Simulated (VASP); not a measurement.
Wanted: the native input for a VASP 6.6.1 run.

```
Task                   : relaxation of cell and atoms
Functional             : PBE
Potentials or basis    : VASP PAW PBE potentials, release 64 (Cu)
Cutoff                 : 600 eV
k mesh                 : 20 × 20 × 20
Occupations            : fermi-dirac, width 0.15 eV
Spin                   : no spin polarisation
Dipole correction      : no
Further INCAR settings : ALGO = Normal; EDIFF = 1e-07; IBRION = 2; EDIFFG = -0.001; NSW = 80; ISIF = 3
```

The structure of Cu lies in POSCAR:

```
Cu
1.0
    0.0000000000      1.8149668556      1.8149668556
    1.8149668556      0.0000000000      1.8149668556
    1.8149668556      1.8149668556      0.0000000000
Cu
1
Direct
    0.0000000000      0.0000000000      0.0000000000
```

These files were run (other wordings do the same):

INCAR

```
ALGO = Normal
EDIFF = 1E-7
EDIFFG = -0.001
ENCUT = 600
GGA = PE
GGA_COMPAT = F
IBRION = 2
ISIF = 3
ISMEAR = -1
LASPH = T
LCHARG = F
LREAL = F
LWAVE = F
NELM = 120
NELMIN = 4
NSW = 80
PREC = Accurate
SIGMA = 0.15
```

KPOINTS

```
k-points
0
Gamma
  20 20 20
```

Potentials or basis: VASP PAW PBE potentials, release 64 (Cu).

Command:

```bash
$ cat potpaw_PBE.64/Cu/POTCAR > POTCAR
$ mpirun -np 1 vasp_std > vasp.out
```

It gave:

```
Relaxed volume                        : 12.01 Å³/atom
Relaxed cell                          : a = 2.571 Å, b = 2.571 Å, c = 2.571 Å, α = 60.00°, β = 60.00°, γ = 60.00°
Space group after relaxing (to 0.1 Å) : Fm-3m (No. 225)
Energy gained by relaxing             : 0.1 meV/atom
Ionic steps                           : 4
Pressure after relaxing               : 0.0 GPa
Band gap on the k mesh                : zero (an odd number of electrons rules out a gap without spin polarisation)
```

Wall time 2.2 min on 1 thread of Intel Xeon 8481C (shared host), peak memory 0.17 GiB.
